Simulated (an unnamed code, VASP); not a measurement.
## Ti: VASP beside the unnamed code

```xyz
5
Lattice="2.9016 0.0000 0.0000 -1.4508 2.5129 0.0000 0.0000 0.0000 25.1816" Properties=species:S:1:pos:R:3 pbc="T T T"
Ti    0.0000    0.0000    8.1109
Ti    0.0000    1.6752   10.2494
Ti    0.0000    0.0000   12.5908
Ti    0.0000    1.6752   14.9322
Ti    0.0000    0.0000   17.0707
```

Alike in both runs: functional PBEsol; k mesh 13 × 13 × 1; occupations fermi-dirac, width 0.08 eV; no spin polarisation.

The unnamed code relaxed the structure, and its values are those at the end. VASP's run is a single point on that final structure, the one shown.

|  | VASP | unnamed code |
| --- | --- | --- |
| version | VASP 6.6.1 | unnamed code |
| potentials or method | VASP PAW PBE potentials, release 64 (Ti_sv) | PAW with the unnamed code's default frozen-core files, scalar-relativistic |
| plane-wave cutoff (eV) | 520 | 420 |
| valence electrons in the cell | 60 | 60 |

The unnamed code gave:

```
rms of the force components (eV/Å) : 0.003
```

Question: Which values does VASP return?

Answer: rms of the force components (eV/Å): 0.007.

VASP's potentials were made for PBE, not for PBEsol. The functional is the same, so the differences come from potentials, cutoffs and numerics. The unnamed code's warnings: stress scf threshold loose, xc potential rough in thin density.

How long it took:

|  | VASP | unnamed code |
| --- | --- | --- |
| wall time | not given | 42 s |
| run on | 1 core | 2 threads |
| processor | Intel Xeon Platinum 8259CL (Skylake/Cascade Lake) | Arm Neoverse V1 |
| launch command | `mpirun -np 1 vasp_std > vasp.out` | `dft run input.yaml --threads 2 --pin off --max-ram 4096MiB --backend cpu --events-out ev --progress --plain --runs-dir out` |

Each time is that of a single run on a host shared with other jobs, which can slow it. The unnamed code's time covers its whole relaxation, of 4 steps. The unnamed code was a development build.
